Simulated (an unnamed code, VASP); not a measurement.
One calculation of SiMo5, two programs

```xyz
6
Lattice="4.4266 0.0000 0.0000 -2.2133 3.8336 0.0000 0.0000 0.0000 5.3659" Properties=species:S:1:pos:R:3 pbc="T T T"
Si    0.0000    0.0000    0.0000
Mo    2.2133    1.2779    4.4592
Mo    0.0000    2.5557    3.6031
Mo    0.0000    2.5557    0.9067
Mo    2.2133    1.2779    1.7629
Mo    0.0000    0.0000    2.6830
```

Alike in both runs: functional PBE; k mesh 12 × 12 × 6; occupations gaussian, width 0.1 eV; no spin polarisation.

The unnamed code relaxed the structure, and its values are those at the end. VASP's run is a single point on that final structure, the one shown.

|  | VASP | unnamed code |
| --- | --- | --- |
| version | VASP 6.6.1 | unnamed code |
| potentials or method | VASP PAW PBE potentials, release 64 (Si, Mo_sv) | scalar-relativistic, plane waves, PAW |
| plane-wave cutoff (eV) | 500 | 420 |
| valence electrons in the cell | 74 | 74 |

|  | VASP | unnamed code | unnamed code less VASP |
| --- | --- | --- | --- |
| gap on the k mesh at the Fermi level (eV) | none | none | - |
| pressure (GPa) | 0.5 | 0.0 | -0.45 |

A gap of «none» marks a metal or a gap that the smearing closes.

How long it took:

- unnamed code: 20 s of wall time on 3 threads of an Intel Xeon at 2.7 GHz, started by `dft run input.yaml --threads 3 --pin off --max-ram 7680MiB --backend cpu --events-out ev --progress --plain --runs-dir out`.

Each run was timed once on a host shared with other jobs, which can slow it. The unnamed code's time covers its whole relaxation, of 2 steps. The unnamed code was a development build. These times show the scale of the cost.
